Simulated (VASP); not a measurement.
# GaN (P2_1) in VASP: notebook

Runs on GaN. Level: PBE. Tasks: single point.

Everything below comes from runs of VASP 6.6.1. Logs are shortened: lines on timing, memory, paths and dates and some standing lists are left out, and cuts for length are marked.

## (1) The cell of the first run

Symmetry: P2_1, No. 4, monoclinic system. The conventional cell has a = 3.218 Å, b = 5.243 Å, c = 11.168 Å, α = 90.00°, β = 93.30°, γ = 90.00°. Within 2.6 Å of Ga (site symmetry 1) lie 4 N at 1.97 to 1.98 Å. Within 2.6 Å of Ga (site symmetry 1) lie 4 N at 1.97 to 2.07 Å. Ga (site symmetry 1) has 4 N at 1.97 to 1.98 Å within 2.6 Å. Ga (site symmetry 1) has 4 N at 1.97 to 1.98 Å within 2.6 Å. N (site symmetry 1) has 4 Ga at 1.97 to 1.98 Å within 2.6 Å. N (site symmetry 1) has 4 Ga at 1.97 to 2.07 Å within 2.6 Å. N (site symmetry 1) has 4 Ga at 1.97 to 1.98 Å within 2.6 Å. N (site symmetry 1) has 4 Ga at 1.97 to 1.98 Å within 2.6 Å.

## (2) Single point, PBE

INCAR

```
PREC = Accurate
ENCUT = 520
EDIFF = 1E-6
ISMEAR = 0
SIGMA = 0.05
LREAL = Auto
LASPH = T
NELM = 100
ALGO = Normal
ISIF = 2
LWAVE = F
LCHARG = T
GGA = PE
LELF = T
LVHAR = T
NBANDS = 86
```

KPOINTS

```
Automatic mesh
0
Gamma
  8 5 3
```

POSCAR

```
GaN
1.0
    1.6092144556     -2.7872411973      0.0000000000
    0.0000000000      0.0000000000     -5.2430304416
    9.9771296244      5.0170341552      0.0000000000
Ga N
8 8
Direct
    0.3333333333      0.0008683130      0.8333333333
    0.9833333333      0.0008683130      0.0833333333
    0.4333333333      0.0008683130      0.3333333333
   -0.1166666667      0.0008683130      0.5833333333
    0.8166666667      0.5008683130      0.9166666667
    0.4666666667      0.5008683130      0.1666666667
    0.9166666667      0.5008683130      0.4166666667
    0.3666666667      0.5008683130      0.6666666667
    0.3333333333      0.6241316870      0.8333333333
    0.9833333333      0.6241316870      0.0833333333
    0.4333333333      0.6241316870      0.3333333333
   -0.1166666667      0.6241316870      0.5833333333
    0.8166666667      0.1241316870      0.9166666667
    0.4666666667      0.1241316870      0.1666666667
    0.9166666667      0.1241316870      0.4166666667
    0.3666666667      0.1241316870      0.6666666667
```

Potentials or basis: VASP PAW PBE potentials, release 64 (Ga_d, N).

Run with:

```bash
$ cat potpaw_PBE.64/Ga_d/POTCAR potpaw_PBE.64/N/POTCAR > POTCAR
$ mpirun -np 1 vasp_std > vasp.out
```

OUTCAR:

```text
PREC = Accurate
   ENCUT = 520
   EDIFF = 1E-6
   ISMEAR = 0
   LREAL = Auto
   LASPH = T
   NELM = 100
   ISIF = 2
   GGA = PE

 ion  position               nearest neighbor table
   1  0.333  0.001  0.833-  16 1.97  13 1.97  13 1.97   9 1.98
   2  0.983  0.001  0.083-  14 1.97  14 1.97  10 1.98  13 2.07
   3  0.433  0.001  0.333-  14 1.97  15 1.97  15 1.97  11 1.98
   4  0.883  0.001  0.583-  15 1.97  16 1.97  16 1.97  12 1.98
   5  0.817  0.501  0.917-   9 1.97   9 1.97  13 1.98  10 2.07
   6  0.467  0.501  0.167-  11 1.97  10 1.97  10 1.97  14 1.98
[... 8 lines left out ...]
  15  0.917  0.124  0.417-   4 1.97   3 1.97   3 1.97   7 1.98
  16  0.367  0.124  0.667-   1 1.97   4 1.97   4 1.97   8 1.98

  LATTYP: Found a simple monoclinic cell.
 ALAT       =     3.2184289111
 B/A-ratio  =     1.6290651701
 C/A-ratio  =     3.4698703145
 COS(beta)  =    -0.0576390418

  Lattice vectors:

 A1 = (   1.6092144556,  -2.7872411973,   0.0000000000)
 A2 = (   0.0000000000,   0.0000000000,   5.2430304416)
 A3 = (  -9.9771296244,  -5.0170341552,   0.0000000000)

Analysis of symmetry for initial positions (statically):
=====================================================================
 Subroutine PRICEL returns:
 Original cell was already a primitive cell.

 Routine SETGRP: Setting up the symmetry group for a
 simple monoclinic supercell.

 Subroutine GETGRP returns: Found  2 space group operations
 (whereof  1 operations were pure point group operations)
 out of a pool of  4 trial point group operations.

The static configuration has the point symmetry C_1 .
 The point group associated with its full space group is C_2 .

Analysis of symmetry for dynamics (positions and initial velocities):
=====================================================================
 Subroutine PRICEL returns:
 Original cell was already a primitive cell.

 Routine SETGRP: Setting up the symmetry group for a
 simple monoclinic supercell.

 Subroutine GETGRP returns: Found  2 space group operations
 (whereof  1 operations were pure point group operations)
 out of a pool of  4 trial point group operations.

The dynamic configuration has the point symmetry C_1 .
 The point group associated with its full space group is C_2 .

 Subroutine INISYM returns: Found  2 space group operations
 (whereof  1 operations are pure point group operations),
 and found     1 'primitive' translations

[... 124 lines left out ...]
   EDIFFG = 0.1E-04   stopping-criterion for IOM
   NSW    =      0    number of steps for IOM
   IBRION =     -1    ionic relax: 0-MD 1-quasi-New 2-CG
   NFREE  =      0    steps in history (QN), initial steepest desc. (CG)
   ISIF   =      2    stress and relaxation
   ISYM   =      2    0-nonsym 1-usesym 2-fastsym
   POTIM  = 0.5000    time-step for ionic-motion
   TEBEG  =    0.0;   TEEND  =   0.0 temperature during run
   PSTRESS=    0.0 pullay stress
   NELECT =     144.0000    total number of electrons
   NUPDOWN=      -1.0000    fix difference up-down
   EMIN   =  10.00;   EMAX   =-10.00  energy-range for DOS
   EFERMI =   0.00;   METHOD = LEGACY
   ISMEAR =     0;   SIGMA  =   0.05  broadening in eV -4-tet -1-fermi 0-gaus
   EFERMI_NEDOS =   21; number of points for ismear=-14 and -15
   IALGO  =     38    algorithm
   IMIX   =      4    mixing-type and parameters
     AMIX     =   0.40;   BMIX     =  1.00
     AMIX_MAG =   1.60;   BMIX_MAG =  1.00
  volume/ion in A,a.u.               =      11.76        79.35
  Fermi-wavevector in a.u.,A,eV,Ry     =   1.497529  2.829920 30.512351  2.242595
  Thomas-Fermi vector in A             =   2.609406
   LORBIT       =      0    0 simple, 1 ext, 2 COOP (PROOUT), +10 PAW based schemes
   GGA     = PE    functional components
   LHFCALC =     F    Hartree Fock is set to
   AEXX    =    0.0000 exact exchange contribution
   IVDW    =     0    specifies the selected vdW correction
   LEPSILON=     F    determine dielectric tensor
   LRPA    =     F    only Hartree local field effects (RPA)
 non-spin polarized calculation
 Gauss-broadening in eV      SIGMA  =   0.05
  energy-cutoff  :      520.00
  volume of cell :      188.13
 maximum number of plane-waves:      5108
   NGX = 11   NGY = 19   NGZ = 41

 number of electron     143.9999941 magnetization

 Free energy of the ion-electron system (eV)
  ---------------------------------------------------
  ext. energy  EPLUGINS =         0.00000000
  ---------------------------------------------------
  free energy    TOTEN  =       -96.58935121 eV

  energy without entropy =      -96.58935121  energy(sigma->0) =      -96.58935121

 E-fermi :   5.4885     XC(G=0): -11.5303

 val. band max:        5.2044046183   @ k =   0.0000   0.0000   0.0000
 cond. band min:       6.6098417189   @ k =   0.0000   0.0000   0.0000
 fundamental gap:      1.4054371007
 Fermi energy:         5.4884874269

 k-point     1 :       0.0000    0.0000    0.0000
  band No.  band energies     occupation
      1     -10.7091      2.00000
      2     -10.2458      2.00000
      3     -10.2336      2.00000
      4      -9.9236      2.00000
      5      -9.8606      2.00000
      6      -9.7892      2.00000
[... 2077 lines left out ...]
     83      12.8054      0.00000
     84      12.8486      0.00000

 [... further k-points ...]

 [bands above 84 left out]

------------------------ aborting loop because EDIFF is reached ----------------------------------------

  FORCE on cell =-STRESS in cart. coord.  units (eV):
  Direction    XX          YY          ZZ          XY          YZ          ZX
  --------------------------------------------------------------------------------------
  -------------------------------------------------------------------------------------
  Total       -4.9275269      3.7481527     -0.6393274      4.0900620      0.0000000      0.0000000
  in kB      -41.9641803     31.9203033     -5.4446887     34.8320981      0.0000000      0.0000000
  external PRESSURE =      -5.1628552 kB  Pullay stress =       0.0000000 kB

 VOLUME and BASIS-vectors are now :
 -----------------------------------------------------------------------------
  energy-cutoff  :      520.00
  volume of cell :      188.13
      direct lattice vectors                 reciprocal lattice vectors
     1.609214456 -2.787241197  0.000000000     0.139819773 -0.278052721  0.000000000
     0.000000000  0.000000000 -5.243030442     0.000000000  0.000000000 -0.190729390
     9.977129624  5.017034155  0.000000000     0.077677652  0.044847213  0.000000000

 POSITION                                       TOTAL-FORCE (eV/Angst)
 -----------------------------------------------------------------------------------
      8.85068      3.25178     -0.00455        -0.148977     -0.164529      0.019483
      2.41382     -2.32270     -0.00455        -0.569257      0.595690     -0.014703
      4.02304      0.46454     -0.00455         0.009020      0.070198      0.012651
      7.24147      0.46454     -0.00455        -0.001010      0.017398     -0.003742
     10.45989      2.32270     -2.62607         0.569257     -0.595690     -0.014703
      2.41382     -0.46454     -2.62607         0.148977      0.164529      0.019483
[... 8 lines left out ...]
      5.63225     -0.46454     -0.65083        -0.016218      0.014939      0.000930
      7.24147      2.32270     -0.65083         0.010244     -0.085625     -0.002220
 -----------------------------------------------------------------------------------
    total drift:                               -0.000016      0.000204      0.008768

  FREE ENERGIE OF THE ION-ELECTRON SYSTEM (eV)
  ---------------------------------------------------
  free  energy   TOTEN  =       -96.5893512131 eV

  energy  without entropy=      -96.5893512131  energy(sigma->0) =      -96.58935121
```

Run time: 12 min. Hardware: 1 thread of Intel Xeon Platinum 8488C (Sapphire Rapids), shared host; peak memory 0.52 GiB.

Results:

```yaml
Free_energy: -96.5894 eV
Pressure: -0.5 GPa
Largest_force: 0.909 eV/Å
Band_gap_on_the_k_mesh: 1.41 eV, direct
```

Forces in eV/Å, atoms in the order of the input:
```
Ga  -0.149 -0.165  0.019
Ga  -0.569  0.596 -0.015
Ga   0.009  0.070  0.013
Ga  -0.001  0.017 -0.004
Ga   0.569 -0.596 -0.015
Ga   0.149  0.165  0.019
Ga   0.001 -0.017 -0.004
Ga  -0.009 -0.070  0.013
N    0.041 -0.335 -0.041
N   -0.748  0.516  0.028
N   -0.010  0.086 -0.002
N    0.016 -0.015  0.001
N    0.748 -0.516  0.028
N   -0.041  0.335 -0.041
N   -0.016  0.015  0.001
N    0.010 -0.086 -0.002
```

Stress tensor (GPa, compression positive):
```
-4.20  3.48  0.00
 3.48  3.19  0.00
 0.00  0.00 -0.54
```

Levels at points of the mesh, in eV from the valence-band top:
| k point | band 68 | band 69 | band 70 | band 71 | band 72 | band 73 | band 74 | band 75 | band 76 | band 77 |
| --- | --- | --- | --- | --- | --- | --- | --- | --- | --- | --- |
| (0.00, 0.00, 0.00) | -0.77 | -0.59 | -0.31 | -0.24 | 0.00 | 1.41 | 3.57 | 3.73 | 3.90 | 4.84 |
| (0.50, 0.00, 0.00) | -2.14 | -2.02 | -1.88 | -1.36 | -0.79 | 3.85 | 4.39 | 5.19 | 5.36 | 5.58 |

A hybrid or GW would open this gap; PBE tends to underestimate it.

## (3) Single point, PBE

INCAR

```
PREC = Accurate
ENCUT = 520
EDIFF = 1E-7
ISMEAR = 0
SIGMA = 0.05
LREAL = Auto
LASPH = True
NELM = 100
ALGO = Normal
ISIF = 2
LWAVE = False
LCHARG = False
GGA = PE
NBANDS = 86
```

KPOINTS is that of step 2.

POSCAR

```
GaN
1.0
    1.6092144556     -2.7872411973      0.0000000000
    0.0000000000      0.0000000000     -5.2430304416
   10.1380510700      4.7383100355      0.0000000000
Ga N
8 8
Direct
    0.2500000000      0.0008683130      0.8333333333
    0.9750000000      0.0008683130      0.0833333333
    0.4000000000      0.0008683130      0.3333333333
   -0.1750000000      0.0008683130      0.5833333333
    0.7250000000      0.5008683130      0.9166666667
    0.4500000000      0.5008683130      0.1666666667
    0.8750000000      0.5008683130      0.4166666667
    0.3000000000      0.5008683130      0.6666666667
    0.2500000000      0.6241316870      0.8333333333
    0.9750000000      0.6241316870      0.0833333333
    0.4000000000      0.6241316870      0.3333333333
   -0.1750000000      0.6241316870      0.5833333333
    0.7250000000      0.1241316870      0.9166666667
    0.4500000000      0.1241316870      0.1666666667
    0.8750000000      0.1241316870      0.4166666667
    0.3000000000      0.1241316870      0.6666666667
```

Potentials or basis: VASP PAW PBE potentials, release 64 (Ga_d, N).

Run with:

```bash
$ cat potpaw_PBE.64/Ga_d/POTCAR potpaw_PBE.64/N/POTCAR > POTCAR
$ mpirun -np 1 vasp_std > vasp.out
```

Run time: 29 min. Hardware: 1 thread of Intel Xeon Platinum 8259CL at 2.50GHz (Skylake/Cascade Lake), shared host; peak memory 0.51 GiB.

Results (log left out):

| Quantity | Value |
| --- | --- |
| Free energy | -95.8007 eV |
| Pressure | -0.8 GPa |
| Largest force | 1.112 eV/Å |
| Band gap on the k mesh | 1.19 eV, direct |

Forces on the atoms (eV/Å):
```
Ga  -0.326 -0.259  0.036
Ga  -0.578  0.797  0.085
Ga   0.037  0.095  0.020
Ga   0.005  0.024 -0.006
Ga   0.578 -0.797  0.085
Ga   0.326  0.259  0.036
Ga  -0.005 -0.024 -0.006
Ga  -0.037 -0.095  0.020
N   -0.070 -0.432 -0.090
N   -0.915  0.630 -0.044
N    0.013  0.111 -0.004
N    0.020 -0.015  0.003
N    0.915 -0.630 -0.044
N    0.070  0.432 -0.090
N   -0.020  0.015  0.003
N   -0.013 -0.111 -0.004
```

Stress tensor (GPa, compression positive):
```
-4.17  5.35  0.00
 5.35  2.89  0.00
 0.00  0.00 -1.10
```

Levels at points of the mesh, in eV from the valence-band top:
| k point | band 68 | band 69 | band 70 | band 71 | band 72 | band 73 | band 74 | band 75 | band 76 | band 77 |
| --- | --- | --- | --- | --- | --- | --- | --- | --- | --- | --- |
| (0.00, 0.00, 0.00) | -0.85 | -0.57 | -0.38 | -0.32 | 0.00 | 1.19 | 3.08 | 3.50 | 3.81 | 4.83 |
| (0.50, 0.00, 0.00) | -2.17 | -2.07 | -1.64 | -1.49 | -0.68 | 3.20 | 3.73 | 5.21 | 5.31 | 5.53 |

Caveat: forces of over 1 eV/Å act on the atoms, so gaps and moduli don't describe the material at rest. Expect the measured gap to be larger: semilocal functionals such as PBE lack the derivative discontinuity.
